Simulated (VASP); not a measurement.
Crystal: C.

```
C
1.0
     3.40057    0.00000    0.00000
    -1.70028    2.94498    0.00000
     0.00000    0.00000    1.28242
C
1
Direct
  0.00000 0.00000 0.00000
```

```yaml
Program: VASP 6.6.1
Task: relaxation of cell and atoms
Functional: PBEsol
Potentials_or_basis: VASP PAW PBE potentials, release 64 (C)
Cutoff: 600 eV
k_mesh: 18 × 18 × 42
Occupations: gaussian, width 0.1 eV
Spin: no spin polarisation
```

At the start: pressure 0.0 GPa; volume 12.84 Å³/atom.

Task: Where does the relaxation end?

Result: Over 43 steps the energy falls by 5.1 meV/atom and the volume is 16.95 Å³/atom (+32.0 %); space group P6/mmm (No. 191, to 0.1 Å) before and after.

The path:
```csv
step,energy change (eV),largest force (eV/Å),pressure (GPa),volume (Å³)
1,0.0000,0.0000,0.03,12.84
3,-0.0001,0.0000,0.65,12.84
5,-0.0011,0.0000,0.55,13.18
7,-0.0026,0.0000,0.42,14.74
9,-0.0026,0.0000,0.05,14.76
11,-0.0027,0.0000,-0.09,14.85
13,-0.0028,0.0000,-0.14,14.91
15,-0.0029,0.0000,-0.45,15.15
17,-0.0034,0.0000,-1.47,16.13
19,-0.0034,0.0000,-1.44,16.13
21,-0.0034,0.0000,-1.47,16.15
23,-0.0034,0.0000,-1.50,16.20
25,-0.0036,0.0000,-1.61,16.41
27,-0.0038,0.0000,-1.41,16.42
29,-0.0045,0.0000,-0.74,16.46
31,-0.0048,0.0000,0.17,16.50
33,-0.0048,0.0000,0.12,16.51
35,-0.0048,0.0000,0.03,16.52
37,-0.0048,0.0000,-0.01,16.54
39,-0.0049,0.0000,-0.06,16.62
41,-0.0051,0.0000,-0.15,16.95
43,-0.0051,0.0000,0.04,16.95
```

Final structure:
```
C
1.0
     3.90979    0.00000    0.00000
    -1.95489    3.38597    0.00000
     0.00000    0.00000    1.28067
C
1
Direct
  0.00000 0.00000 0.00000
```

Caveat: the volume moved by over 15 % at a fixed basis, so the end points are rough; the PAW data sets were made with another functional, which shifts forces and pressure a little.

Run time: the PBEsol cell relaxation behind this took 8.8 min on one MPI rank of Intel Xeon 8259CL. The command was `mpirun -np 1 vasp_std > vasp.out`. The host was shared, so the time is rough.
